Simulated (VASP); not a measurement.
# Sn3SeS2 (P1) in VASP: single point with PBE

Aim: the single point of Sn3SeS2 with PBE.

All numbers are computed with VASP 6.6.1; they aren't measurements. Logs are shortened: lines on timing, memory, paths and dates and some standing lists are left out, and cuts for length are marked.

## Step 1: The cell of the first run

The typed cell holds 12 atoms: a = 4.360 Å, b = 6.499 Å, c = 11.723 Å, α = 100.05°, β = 89.93°, γ = 90.07°.

## Step 2: Single point, PBE

INCAR reads:

```
PREC = Accurate
ENCUT = 500
EDIFF = 1E-6
ISMEAR = 0
SIGMA = 0.1
LREAL = False
LASPH = True
NELM = 120
ALGO = Normal
ISIF = 2
LWAVE = False
LCHARG = True
GGA = PE
LELF = True
LVHAR = True
NBANDS = 72
GGA_COMPAT = False
```

KPOINTS reads:

```
regular mesh
0
Gamma
  4 2 1
```

POSCAR reads:

```
Sn3SeS2
1.0
    0.0029288882     -4.3601390544     -0.0037694352
   -6.4989443117      0.0033932158     -0.0668261677
    2.1653098853     -0.0028288663    -11.5212735642
Sn Se S
6 2 4
Direct
    0.8087878851      0.5543115117      0.2962281651
    0.7877487925      0.8723598026      0.6236808197
    0.7821973240      0.2259254033      0.9694747888
    0.2883687940      0.1271940668      0.3767175441
    0.3094096600      0.4457602341      0.7038181173
    0.2834014319      0.7750345859      0.0306229299
    0.7109200682      0.9171431725      0.2119191731
    0.2099785166      0.0827501290      0.7880056392
    0.7051070349      0.2268499032      0.5516752635
    0.7049952442      0.5661810841      0.8817055289
    0.2046345542      0.7723312467      0.4482706527
    0.2044506944      0.4341588603      0.1178813777
```

Potentials or basis: VASP PAW PBE potentials, release 64 (Sn_d, Se, S).

Command:

```
$ cat potpaw_PBE.64/Sn_d/POTCAR potpaw_PBE.64/Se/POTCAR potpaw_PBE.64/S/POTCAR > POTCAR
$ mpirun -np 1 vasp_std > vasp.out
```

OUTCAR:

```text
PREC = Accurate
   ENCUT = 500
   EDIFF = 1E-6
   ISMEAR = 0
   LREAL = False
   LASPH = True
   NELM = 120
   ISIF = 2
   GGA = PE

 ion  position               nearest neighbor table
   1  0.809  0.554  0.296-  11 2.70  12 2.72   7 2.75   4 3.73
   2  0.788  0.872  0.624-   9 2.61  11 2.74   8 2.84  11 3.26   5 3.72
   3  0.782  0.226  0.969-  10 2.62  12 2.73   8 2.86  12 3.22
   4  0.288  0.127  0.377-  11 2.61   9 2.73   7 2.84   9 3.26   1 3.73
   5  0.309  0.446  0.704-   9 2.70  10 2.72   8 2.75   2 3.72
   6  0.283  0.775  0.031-  12 2.62  10 2.73   7 2.86  10 3.23
   7  0.711  0.917  0.212-   1 2.75   4 2.84   6 2.86
   8  0.210  0.083  0.788-   5 2.75   2 2.84   3 2.86
   9  0.705  0.227  0.552-   2 2.61   5 2.70   4 2.73   4 3.26
  10  0.705  0.566  0.882-   3 2.62   5 2.72   6 2.73   6 3.23
  11  0.205  0.772  0.448-   4 2.61   1 2.70   2 2.74   2 3.26
  12  0.204  0.434  0.118-   6 2.62   1 2.72   3 2.73   3 3.22

  LATTYP: Found a triclinic cell.
 ALAT       =     7.8220479686
 B/A-ratio  =     0.5574168920
 C/A-ratio  =     1.5816729338
 COS(alpha) =     0.0005288368
 COS(beta)  =     0.2993266467
 COS(gamma) =     0.5564323606

  Lattice vectors:

 A1 = (   6.4960154235,   4.3567458386,   0.0705956029)
 A2 = (  -0.0029288882,   4.3601390544,   0.0037694352)
 A3 = (   4.3336344264,  -0.0005643495,  11.5880997319)

Analysis of symmetry for initial positions (statically):
=====================================================================
 Subroutine PRICEL returns:
 Original cell was already a primitive cell.

 Routine SETGRP: Setting up the symmetry group for a
 triclinic supercell.

 Subroutine GETGRP returns: Found  1 space group operations
 (whereof  1 operations were pure point group operations)
 out of a pool of  2 trial point group operations.

The static configuration has the point symmetry C_1 .

Analysis of symmetry for dynamics (positions and initial velocities):
=====================================================================
 Subroutine PRICEL returns:
 Original cell was already a primitive cell.

 Routine SETGRP: Setting up the symmetry group for a
 triclinic supercell.

 Subroutine GETGRP returns: Found  1 space group operations
 (whereof  1 operations were pure point group operations)
 out of a pool of  2 trial point group operations.

The dynamic configuration has the point symmetry C_1 .

 Subroutine INISYM returns: Found  1 space group operations
 (whereof  1 operations are pure point group operations),
 and found     1 'primitive' translations

----------------------------------------------------------------------------------------

                                     Primitive cell

  volume of cell :     327.1010

  direct lattice vectors                    reciprocal lattice vectors
     0.002928888 -4.360139054 -0.003769435    -0.000120095 -0.229350593  0.000033743
    -6.498944312  0.003393216 -0.066826168    -0.153574401 -0.000078210 -0.028862777
     2.165309885 -0.002828866-11.521273564     0.000890808  0.000075491 -0.086628560

  length of vectors
     4.360141668  6.499288762 11.722982532     0.229350627  0.156263119  0.086633173

  position of ions in fractional coordinates (direct lattice)
     0.808787885  0.554311512  0.296228165
     0.787748792  0.872359803  0.623680820
     0.782197324  0.225925403  0.969474789
     0.288368794  0.127194067  0.376717544
     0.309409660  0.445760234  0.703818117
     0.283401432  0.775034586  0.030622930
     0.710920068  0.917143172  0.211919173
     0.209978517  0.082750129  0.788005639
     0.705107035  0.226849903  0.551675264
     0.704995244  0.566181084  0.881705529
     0.204634554  0.772331247  0.448270653
     0.204450694  0.434158860  0.117881378

  ion indices of the primitive-cell ions
   primitive index   ion index
                 1           1
                 2           2
                 3           3
                 4           4
                 5           5
                 6           6
                 7           7
                 8           8
                 9           9
                10          10
                11          11
                12          12

----------------------------------------------------------------------------------------

 KPOINTS: regular mesh

Automatic generation of k-mesh.
 Grid dimensions read from file:
 generate k-points for:    4    2    1

 Generating k-lattice:

  Cartesian coordinates                     Fractional coordinates (reciprocal lattice)
    -0.000030024 -0.057337648  0.000008436     0.250000000  0.000000000 -0.000000000
    -0.076787200 -0.000039105 -0.014431388     0.000000000  0.500000000  0.000000000
     0.000890808  0.000075491 -0.086628560    -0.000000000 -0.000000000  1.000000000

  Length of vectors
     0.057337657  0.078131560  0.086633173

  Shift w.r.t. Gamma in fractional coordinates (k-lattice)
     0.000000000  0.000000000  0.000000000

 Subroutine IBZKPT returns following result:
 ===========================================

 Found      6 irreducible k-points:

 Following reciprocal coordinates:
            Coordinates               Weight
  0.000000  0.000000  0.000000      1.000000
  0.250000  0.000000  0.000000      2.000000
  0.500000  0.000000  0.000000      1.000000
  0.000000  0.500000  0.000000      1.000000
  0.250000  0.500000  0.000000      2.000000
  0.500000  0.500000  0.000000      1.000000
   k-points           NKPTS =      6   k-points in BZ     NKDIM =      6   number of bands    NBANDS=     72
   number of dos      NEDOS =    301   number of ions     NIONS =     12
   total plane-waves  NPLWV = 138240
   dimension x,y,z NGX =    32 NGY =   48 NGZ =   90
   dimension x,y,z NGXF=    64 NGYF=   96 NGZF=  180
   ions per type =               6   2   4
   NGX,Y,Z   is equivalent  to a cutoff of  12.20, 12.28, 12.76 a.u.
   NGXF,Y,Z  is equivalent  to a cutoff of  24.40, 24.56, 25.53 a.u.
 SYSTEM =  unknown system
   PREC   = accura    normal or accurate (medium, high low for compatibility)
   ISTART =      0    job   : 0-new  1-cont  2-samecut
   ICHARG =      2    charge: 1-file 2-atom 10-const
   ISPIN  =      1    spin polarized calculation?
   LNONCOLLINEAR =      F non collinear calculations
   LSORBIT =      F    spin-orbit coupling
   LASPH  =      T    aspherical Exc in radial PAW
   ENCUT  =  500.0 eV  36.75 Ry    6.06 a.u.   7.95 11.85 21.37*2*pi/ulx,y,z
   NELM   =    120;   NELMIN=  2; NELMDL= -5     # of ELM steps
   EDIFF  = 0.1E-05   stopping-criterion for ELM
   LREAL  =      F    real-space projection
   EDIFFG = 0.1E-04   stopping-criterion for IOM
   NSW    =      0    number of steps for IOM
   IBRION =     -1    ionic relax: 0-MD 1-quasi-New 2-CG
   NFREE  =      0    steps in history (QN), initial steepest desc. (CG)
   ISIF   =      2    stress and relaxation
   ISYM   =      2    0-nonsym 1-usesym 2-fastsym
   POTIM  = 0.5000    time-step for ionic-motion
   TEBEG  =    0.0;   TEEND  =   0.0 temperature during run
   PSTRESS=    0.0 pullay stress
   NELECT =     120.0000    total number of electrons
   NUPDOWN=      -1.0000    fix difference up-down
   EMIN   =  10.00;   EMAX   =-10.00  energy-range for DOS
   EFERMI =   0.00;   METHOD = LEGACY
   ISMEAR =     0;   SIGMA  =   0.10  broadening in eV -4-tet -1-fermi 0-gaus
   EFERMI_NEDOS =   21; number of points for ismear=-14 and -15
   IALGO  =     38    algorithm
   IMIX   =      4    mixing-type and parameters
     AMIX     =   0.40;   BMIX     =  1.00
     AMIX_MAG =   1.60;   BMIX_MAG =  1.00
  volume/ion in A,a.u.               =      27.26       183.95
  Fermi-wavevector in a.u.,A,eV,Ry     =   1.171947  2.214659 18.687052  1.373460
  Thomas-Fermi vector in A             =   2.308383
   LORBIT       =      0    0 simple, 1 ext, 2 COOP (PROOUT), +10 PAW based schemes
   GGA     = PE    functional components
   LHFCALC =     F    Hartree Fock is set to
   AEXX    =    0.0000 exact exchange contribution
   IVDW    =     0    specifies the selected vdW correction
   LEPSILON=     F    determine dielectric tensor
   LRPA    =     F    only Hartree local field effects (RPA)
 non-spin polarized calculation
 Gauss-broadening in eV      SIGMA  =   0.10
  energy-cutoff  :      500.00
  volume of cell :      327.10
 maximum number of plane-waves:      8321
 NGX is ok and might be reduce to    32

 number of electron     119.9999991 magnetization

 Free energy of the ion-electron system (eV)
  ---------------------------------------------------
  ext. energy  EPLUGINS =         0.00000000
  ---------------------------------------------------
  free energy    TOTEN  =       -51.65611959 eV

  energy without entropy =      -51.65611959  energy(sigma->0) =      -51.65611959

 E-fermi :   5.1300     XC(G=0):  -9.3530

 val. band max:        4.6216141960   @ k =   0.5000   0.0000   0.0000
 cond. band min:       6.1821832024   @ k =   0.0000   0.5000   0.0000
 fundamental gap:      1.5605690064
 Fermi energy:         5.1299752500

 k-point     1 :       0.0000    0.0000    0.0000
  band No.  band energies     occupation
      1     -16.2590      2.00000
      2     -16.2579      2.00000
      3     -16.2551      2.00000
      4     -16.2544      2.00000
      5     -16.2351      2.00000
      6     -16.2328      2.00000
[... 64 lines left out ...]
     71       8.5283      0.00000
     72       8.9390      0.00000

 k-point     2 :       0.2500    0.0000    0.0000
  band No.  band energies     occupation
      1     -16.2630      2.00000
      2     -16.2619      2.00000
      3     -16.2532      2.00000
      4     -16.2526      2.00000
      5     -16.2392      2.00000
      6     -16.2367      2.00000
[... 292 lines left out ...]
 k-point     6 :       0.5000    0.5000    0.0000
  band No.  band energies     occupation
      1     -16.2672      2.00000
      2     -16.2665      2.00000
      3     -16.2521      2.00000
      4     -16.2515      2.00000
      5     -16.2416      2.00000
      6     -16.2393      2.00000
[... 64 lines left out ...]
     71       8.9920      0.00000
     72       8.9997      0.00000

------------------------ aborting loop because EDIFF is reached ----------------------------------------

  FORCE on cell =-STRESS in cart. coord.  units (eV):
  Direction    XX          YY          ZZ          XY          YZ          ZX
  --------------------------------------------------------------------------------------
  -------------------------------------------------------------------------------------
  Total        0.0442059     -0.0362367     -0.0838956      0.0137207     -0.0139278     -0.0405474
  in kB        0.2165254     -0.1774914     -0.4109300      0.0672057     -0.0682197     -0.1986056
  external PRESSURE =      -0.1239653 kB  Pullay stress =       0.0000000 kB

 VOLUME and BASIS-vectors are now :
 -----------------------------------------------------------------------------
  energy-cutoff  :      500.00
  volume of cell :      327.10
      direct lattice vectors                 reciprocal lattice vectors
     0.002928888 -4.360139054 -0.003769435    -0.000120095 -0.229350593  0.000033743
    -6.498944312  0.003393216 -0.066826168    -0.153574401 -0.000078210 -0.028862777
     2.165309885 -0.002828866-11.521273564     0.000890808  0.000075491 -0.086628560

 POSITION                                       TOTAL-FORCE (eV/Angst)
 -----------------------------------------------------------------------------------
     -2.95865     -3.52538     -3.45302         0.013994      0.000712      0.010440
     -4.31665     -3.43350     -7.24686        -0.005212      0.003237     -0.003799
      0.63323     -3.41247    -11.18763         0.012447      0.005767     -0.010267
     -0.01007     -1.25796     -4.34985        -0.001695      0.002506      0.007431
     -1.37208     -1.34955     -8.13984        -0.012199     -0.000194     -0.008002
     -4.96977     -1.23313     -0.40568        -0.009572      0.005294      0.011398
     -5.49951     -3.09720     -2.50555        -0.019071     -0.004669     -0.017141
      1.16910     -0.91748     -9.08515         0.021260     -0.006998      0.016279
     -0.27767     -3.07516     -6.37382        -0.009004     -0.004158     -0.003268
     -1.76835     -3.07445    -10.19886        -0.000913      0.000905      0.009090
     -4.04809     -0.89088     -5.21703         0.008241     -0.004589      0.001175
     -2.56573     -0.89029     -1.38793         0.001723      0.002188     -0.013336
 -----------------------------------------------------------------------------------
    total drift:                               -0.000135      0.000090     -0.000124

  FREE ENERGIE OF THE ION-ELECTRON SYSTEM (eV)
  ---------------------------------------------------
  free  energy   TOTEN  =       -51.6561195892 eV

  energy  without entropy=      -51.6561195892  energy(sigma->0) =      -51.65611959
```

Run time: 3.3 min. Hardware: 1 thread of Intel Xeon 8481C, shared host; peak memory 0.39 GiB.

What came out:

- Free energy: -51.6561 eV
- Pressure: 0.0 GPa
- Largest force: 0.028 eV/Å
- Band gap on the k mesh: 1.56 eV (least direct gap 1.67 eV)

Forces in eV/Å, atoms in the order of the input:
```
Sn   0.014  0.001  0.010
Sn  -0.005  0.003 -0.004
Sn   0.012  0.006 -0.010
Sn  -0.002  0.003  0.007
Sn  -0.012  0.000 -0.008
Sn  -0.010  0.005  0.011
Se  -0.019 -0.005 -0.017
Se   0.021 -0.007  0.016
S   -0.009 -0.004 -0.003
S   -0.001  0.001  0.009
S    0.008 -0.005  0.001
S    0.002  0.002 -0.013
```

Caveat: the k points lie up to 0.54 Å⁻¹ apart; spin-orbit coupling is left out, which moves the levels of the heavy elements.
